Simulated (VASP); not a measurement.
# W (Im-3m) in VASP: further runs

W is run at these levels: PBE; tasks: single point.

Everything below comes from runs of VASP 6.6.1. Logs are shortened: lines on timing, memory, paths and dates and some standing lists are left out, and cuts for length are marked.

### 1 The cell of the first run

It takes space group Im-3m (No. 229, cubic). Conventional cell: a = 3.165 Å, b = 3.165 Å, c = 3.165 Å, α = 90.00°, β = 90.00°, γ = 90.00°. Within 3.6 Å of W (site symmetry m-3m) lie 14 W at 2.74 to 3.16 Å.

### 2 Single point, PBE, collinear spin

Contents of INCAR:

```
PREC = Accurate
ENCUT = 500
EDIFF = 1E-6
ISMEAR = 0
SIGMA = 0.1
LREAL = F
LASPH = T
NELM = 200
ALGO = Normal
ISIF = 2
LWAVE = F
LCHARG = F
ISPIN = 2
MAGMOM = 1
LORBIT = 11
LMAXMIX = 4
GGA = PE
NBANDS = 17
GGA_COMPAT = F
```

Contents of KPOINTS:

```
Automatic mesh
0
Gamma
  8 8 8
```

Contents of POSCAR:

```
W
1.0
   -1.5824000000      1.5824000000      1.5824000000
    1.5824000000     -1.5824000000      1.5824000000
    1.5824000000      1.5824000000     -1.5824000000
W
1
Direct
    0.0000000000      0.0000000000      0.0000000000
```

Potentials or basis: VASP PAW PBE potentials, release 64 (W_sv).

Launch:

```bash
> cat potpaw_PBE.64/W_sv/POTCAR > POTCAR
> mpirun -np 1 vasp_std > vasp.out
```

OUTCAR:

```text
PREC = Accurate
   ENCUT = 500
   EDIFF = 1E-6
   ISMEAR = 0
   LREAL = F
   LASPH = T
   NELM = 200
   ISIF = 2
   ISPIN = 2
   LORBIT = 11
   GGA = PE

 ion  position               nearest neighbor table
   1  0.000  0.000  0.000-

  LATTYP: Found a body centered cubic cell.
 ALAT       =     3.1648000000

  Lattice vectors:

 A1 = (  -1.5824000000,   1.5824000000,   1.5824000000)
 A2 = (   1.5824000000,  -1.5824000000,   1.5824000000)
 A3 = (   1.5824000000,   1.5824000000,  -1.5824000000)

Analysis of symmetry for initial positions (statically):
=====================================================================
 Subroutine PRICEL returns:
 Original cell was already a primitive cell.

 Routine SETGRP: Setting up the symmetry group for a
 body centered cubic supercell.

 Subroutine GETGRP returns: Found 48 space group operations
 (whereof 48 operations were pure point group operations)
 out of a pool of 48 trial point group operations.

The static configuration has the point symmetry O_h .

Analysis of symmetry for dynamics (positions and initial velocities):
=====================================================================
 Subroutine PRICEL returns:
 Original cell was already a primitive cell.

 Routine SETGRP: Setting up the symmetry group for a
 body centered cubic supercell.

 Subroutine GETGRP returns: Found 48 space group operations
 (whereof 48 operations were pure point group operations)
 out of a pool of 48 trial point group operations.

The dynamic configuration has the point symmetry O_h .

Analysis of structural, dynamic, and magnetic symmetry:
=====================================================================
 Subroutine PRICEL returns:
 Original cell was already a primitive cell.

 Routine SETGRP: Setting up the symmetry group for a
 body centered cubic supercell.

 Subroutine GETGRP returns: Found 48 space group operations
 (whereof 48 operations were pure point group operations)
 out of a pool of 48 trial point group operations.

The overall configuration has the point symmetry O_h .

 Subroutine INISYM returns: Found 48 space group operations
 (whereof 48 operations are pure point group operations),
 and found     1 'primitive' translations

----------------------------------------------------------------------------------------

                                     Primitive cell

  volume of cell :      15.8493

  direct lattice vectors                    reciprocal lattice vectors
    -1.582400000  1.582400000  1.582400000     0.000000000  0.315975733  0.315975733
     1.582400000 -1.582400000  1.582400000     0.315975733  0.000000000  0.315975733
[... 101 lines left out ...]
   IMIX   =      4    mixing-type and parameters
     AMIX     =   0.40;   BMIX     =  1.00
     AMIX_MAG =   1.60;   BMIX_MAG =  1.00
  volume/ion in A,a.u.               =      15.85       106.96
  Fermi-wavevector in a.u.,A,eV,Ry     =   1.570777  2.968338 33.570210  2.467341
  Thomas-Fermi vector in A             =   2.672460
   LORBIT       =     11    0 simple, 1 ext, 2 COOP (PROOUT), +10 PAW based schemes
   GGA     = PE    functional components
   LHFCALC =     F    Hartree Fock is set to
   AEXX    =    0.0000 exact exchange contribution
   IVDW    =     0    specifies the selected vdW correction
   LEPSILON=     F    determine dielectric tensor
   LRPA    =     F    only Hartree local field effects (RPA)
 spin polarized calculation
 Gauss-broadening in eV      SIGMA  =   0.10
  energy-cutoff  :      500.00
  volume of cell :       15.85
 maximum number of plane-waves:       420
   NGX =  9   NGY =  9   NGZ =  9

 number of electron      14.0000004 magnetization      -0.0000470

 number of electron      14.0000004 magnetization       0.0000326

 Free energy of the ion-electron system (eV)
  ---------------------------------------------------
  ext. energy  EPLUGINS =         0.00000000
  ---------------------------------------------------
  free energy    TOTEN  =       -12.94921732 eV

  energy without entropy =      -12.94921588  energy(sigma->0) =      -12.94921660

 E-fermi :  11.2268     XC(G=0): -13.6414

 val. band max:       10.9428639774   @ k =   0.1250   0.0000   0.0000
 cond. band min:      11.5136455088   @ k =  -0.2500   0.2500   0.1250
 fundamental gap:      0.5707815314
 Fermi energy:        11.2267510087

 spin component 1

 k-point     1 :       0.0000    0.0000    0.0000
  band No.  band energies     occupation
      1     -62.7351      1.00000
      2     -26.2968      1.00000
      3     -26.2968      1.00000
      4     -26.2968      1.00000
      5       1.8079      1.00000
      6      10.2197      1.00000
[... 459 lines left out ...]
      6       7.6215      1.00000
[... 9 lines left out ...]
     16      38.9976      0.00000
     17      40.1771      0.00000

 [... further k-points ...]

 spin component 2

 k-point     1 :       0.0000    0.0000    0.0000
  band No.  band energies     occupation
      1     -62.7349      1.00000
      2     -26.2967      1.00000
      3     -26.2967      1.00000
      4     -26.2967      1.00000
      5       1.8080      1.00000
      6      10.2197      1.00000
[... 459 lines left out ...]
      6       7.6216      1.00000
[... 9 lines left out ...]
     16      38.9976      0.00000
     17      40.1771      0.00000

 [... further k-points ...]

------------------------ aborting loop because EDIFF is reached ----------------------------------------

  FORCE on cell =-STRESS in cart. coord.  units (eV):
  Direction    XX          YY          ZZ          XY          YZ          ZX
  --------------------------------------------------------------------------------------
  -------------------------------------------------------------------------------------
  Total        0.6529326      0.6529326      0.6529326     -0.0000000      0.0000000      0.0000000
  in kB       66.0039821     66.0039821     66.0039821     -0.0000000      0.0000000      0.0000000
  external PRESSURE =      66.0039821 kB  Pullay stress =       0.0000000 kB

 VOLUME and BASIS-vectors are now :
 -----------------------------------------------------------------------------
  energy-cutoff  :      500.00
  volume of cell :       15.85
      direct lattice vectors                 reciprocal lattice vectors
    -1.582400000  1.582400000  1.582400000     0.000000000  0.315975733  0.315975733
     1.582400000 -1.582400000  1.582400000     0.315975733  0.000000000  0.315975733
     1.582400000  1.582400000 -1.582400000     0.315975733  0.315975733  0.000000000

 POSITION                                       TOTAL-FORCE (eV/Angst)
 -----------------------------------------------------------------------------------
      0.00000      0.00000      0.00000        -0.000000     -0.000000     -0.000000
 -----------------------------------------------------------------------------------
    total drift:                                0.000000      0.000000      0.000000

  FREE ENERGIE OF THE ION-ELECTRON SYSTEM (eV)
  ---------------------------------------------------
  free  energy   TOTEN  =       -12.9492173244 eV

  energy  without entropy=      -12.9492158768  energy(sigma->0) =      -12.94921660

 total charge

# of ion       s       p       d       tot
------------------------------------------
    1        2.402   6.345   3.351  12.098

 magnetization (x)

# of ion       s       p       d       tot
------------------------------------------
    1       -0.000  -0.000   0.000   0.000
```

It took 21 s on 1 thread of Intel Xeon 8259CL, shared host; peak memory 0.14 GiB.

What came out:

| Item | Value |
| --- | --- |
| Free energy | -12.9492 eV |
| Pressure | 6.6 GPa |
| Band gap on the k mesh | zero (filled and empty bands overlap) |
| Net moment | 0.00 μB per cell |
| Valence electrons inside the program's atomic spheres | W 12.10 |

Caveat: the cell stands under pressure; spin-orbit coupling is left out, which moves the levels of the heavy elements.

### 3 Single point, PBE

This run uses another cell than the first one, of 16.13 Å³/atom.

Contents of INCAR:

```
SYSTEM = W
PREC = Accurate
ENCUT = 500
EDIFF = 1E-6
ISMEAR = 0
SIGMA = 0.1
LREAL = .False.
LASPH = .True.
NELM = 120
ALGO = Normal
ISIF = 2
LWAVE = .False.
LCHARG = .False.
GGA = PE
NBANDS = 13
GGA_COMPAT = .False.
```

Contents of KPOINTS:

```
regular mesh
0
Gamma
  18 18 18
  0 0 0
```

Contents of POSCAR:

```
W
1.0
   -1.5917777006      1.5917777006      1.5917777006
    1.5917777006     -1.5917777006      1.5917777006
    1.5917777006      1.5917777006     -1.5917777006
W
1
Direct
    0.0000000000      0.0000000000      0.0000000000
```

Potentials or basis: VASP PAW PBE potentials, release 64 (W_sv).

Launch:

```bash
> cat potpaw_PBE.64/W_sv/POTCAR > POTCAR
> mpirun -np 1 vasp_std > vasp.out
```

OUTCAR:

```text
SYSTEM = W
   PREC = Accurate
   ENCUT = 500
   EDIFF = 1E-6
   ISMEAR = 0
   LREAL = .False.
   LASPH = .True.
   NELM = 120
   ISIF = 2
   GGA = PE

 ion  position               nearest neighbor table
   1  0.000  0.000  0.000-

  LATTYP: Found a body centered cubic cell.
 ALAT       =     3.1835554012

  Lattice vectors:

 A1 = (  -1.5917777006,   1.5917777006,   1.5917777006)
 A2 = (   1.5917777006,  -1.5917777006,   1.5917777006)
 A3 = (   1.5917777006,   1.5917777006,  -1.5917777006)

Analysis of symmetry for initial positions (statically):
=====================================================================
 Subroutine PRICEL returns:
 Original cell was already a primitive cell.

 Routine SETGRP: Setting up the symmetry group for a
 body centered cubic supercell.

 Subroutine GETGRP returns: Found 48 space group operations
 (whereof 48 operations were pure point group operations)
 out of a pool of 48 trial point group operations.

The static configuration has the point symmetry O_h .

Analysis of symmetry for dynamics (positions and initial velocities):
=====================================================================
 Subroutine PRICEL returns:
 Original cell was already a primitive cell.

 Routine SETGRP: Setting up the symmetry group for a
 body centered cubic supercell.

 Subroutine GETGRP returns: Found 48 space group operations
 (whereof 48 operations were pure point group operations)
 out of a pool of 48 trial point group operations.

The dynamic configuration has the point symmetry O_h .

 Subroutine INISYM returns: Found 48 space group operations
 (whereof 48 operations are pure point group operations),
 and found     1 'primitive' translations

----------------------------------------------------------------------------------------

[... 114 lines left out ...]
   LORBIT       =      0    0 simple, 1 ext, 2 COOP (PROOUT), +10 PAW based schemes
   GGA     = PE    functional components
   LHFCALC =     F    Hartree Fock is set to
   AEXX    =    0.0000 exact exchange contribution
   IVDW    =     0    specifies the selected vdW correction
   LEPSILON=     F    determine dielectric tensor
   LRPA    =     F    only Hartree local field effects (RPA)
 non-spin polarized calculation
 Gauss-broadening in eV      SIGMA  =   0.10
  energy-cutoff  :      500.00
  volume of cell :       16.13
 maximum number of plane-waves:       420
   NGX =  9   NGY =  9   NGZ =  9

 number of electron      14.0000000 magnetization

 Free energy of the ion-electron system (eV)
  ---------------------------------------------------
  ext. energy  EPLUGINS =         0.00000000
  ---------------------------------------------------
  free energy    TOTEN  =       -12.95106871 eV

  energy without entropy =      -12.94749667  energy(sigma->0) =      -12.94928269

 E-fermi :  11.1896     XC(G=0): -13.5409

 val. band max:       11.1854555009   @ k =  -0.2778   0.3333   0.2222
 cond. band min:      11.2017079241   @ k =   0.5000   0.5000   0.2222
 fundamental gap:      0.0162524232
 Fermi energy:        11.1895876688

 k-point     1 :       0.0000    0.0000    0.0000
  band No.  band energies     occupation
      1     -63.0108      2.00000
      2     -26.5985      2.00000
      3     -26.5985      2.00000
      4     -26.5985      2.00000
      5       1.6510      2.00000
      6       9.9935      2.00000
      7       9.9935      2.00000
      8       9.9935      2.00000
      9      13.4129      0.00000
     10      13.4129      0.00000
     11      25.6673      0.00000
     12      25.6673      0.00000
     13      25.6673      0.00000
[... 354 lines left out ...]
  band No.  band energies     occupation
      1     -62.8868      2.00000
      2     -27.7386      2.00000
      3     -27.0275      2.00000
      4     -26.6585      2.00000
      5       5.4563      2.00000
      6       7.8561      2.00000
      7      10.5774      2.00000
      8      13.1789      0.00000
      9      14.4735      0.00000
     10      17.4670      0.00000
     11      21.8670      0.00000
     12      23.6676      0.00000
     13      27.7499      0.00000

 [... further k-points ...]

------------------------ aborting loop because EDIFF is reached ----------------------------------------

  FORCE on cell =-STRESS in cart. coord.  units (eV):
  Direction    XX          YY          ZZ          XY          YZ          ZX
  --------------------------------------------------------------------------------------
  -------------------------------------------------------------------------------------
  Total        0.0480590      0.0480590      0.0480590      0.0000000      0.0000000      0.0000000
  in kB        4.7728511      4.7728511      4.7728511      0.0000000      0.0000000      0.0000000
  external PRESSURE =       4.7728511 kB  Pullay stress =       0.0000000 kB

 VOLUME and BASIS-vectors are now :
 -----------------------------------------------------------------------------
  energy-cutoff  :      500.00
  volume of cell :       16.13
      direct lattice vectors                 reciprocal lattice vectors
    -1.591777701  1.591777701  1.591777701     0.000000000  0.314114213  0.314114213
     1.591777701 -1.591777701  1.591777701     0.314114213  0.000000000  0.314114213
     1.591777701  1.591777701 -1.591777701     0.314114213  0.314114213  0.000000000

 POSITION                                       TOTAL-FORCE (eV/Angst)
 -----------------------------------------------------------------------------------
      0.00000      0.00000      0.00000         0.000000     -0.000000     -0.000000
 -----------------------------------------------------------------------------------
    total drift:                                0.000000      0.000000      0.000000

  FREE ENERGIE OF THE ION-ELECTRON SYSTEM (eV)
  ---------------------------------------------------
  free  energy   TOTEN  =       -12.9510687071 eV

  energy  without entropy=      -12.9474966744  energy(sigma->0) =      -12.94928269
```

stdout:

```text
POSCAR found type information on POSCAR W
 POSCAR found :  1 types and       1 ions
 scaLAPACK will be used
 LDA part: xc-table for (Slater+PW92), standard interpolation
 POSCAR, INCAR and KPOINTS ok, starting setup
 FFT: planning ... GRIDC
 FFT: planning ... GRID_SOFT
 FFT: planning ... GRID
 WAVECAR not read
 entering main loop
```

Run time: 37 s. Hardware: 1 thread of Intel Xeon 8259CL, shared host; peak memory 0.15 GiB.

What came out:

```yaml
Free_energy: -12.9511 eV
Pressure: 0.5 GPa
Band_gap_on_the_k_mesh: zero (bands 7 and 8 overlap by 6.24 eV)
```

Levels at points of the mesh, in eV from the Fermi level:
| k point | band 3 | band 4 | band 5 | band 6 | band 7 | band 8 | band 9 | band 10 | band 11 | band 12 |
| --- | --- | --- | --- | --- | --- | --- | --- | --- | --- | --- |
| (0.00, 0.00, 0.00) | -37.79 | -37.79 | -9.54 | -1.20 | -1.20 | -1.20 | 2.22 | 2.22 | 14.48 | 14.48 |
| (0.50, 0.00, 0.00) | -38.19 | -37.79 | -6.16 | -3.48 | 0.62 | 2.11 | 3.06 | 6.00 | 10.80 | 11.44 |
| (0.50, 0.50, 0.50) | -38.64 | -38.64 | -5.69 | -5.69 | 5.04 | 5.04 | 5.04 | 8.11 | 8.11 | 8.11 |

Caveat: spin-orbit coupling is left out, which moves the levels of the heavy elements.

The gap in the log of VASP goes by the Fermi energy; the results here count the filled bands.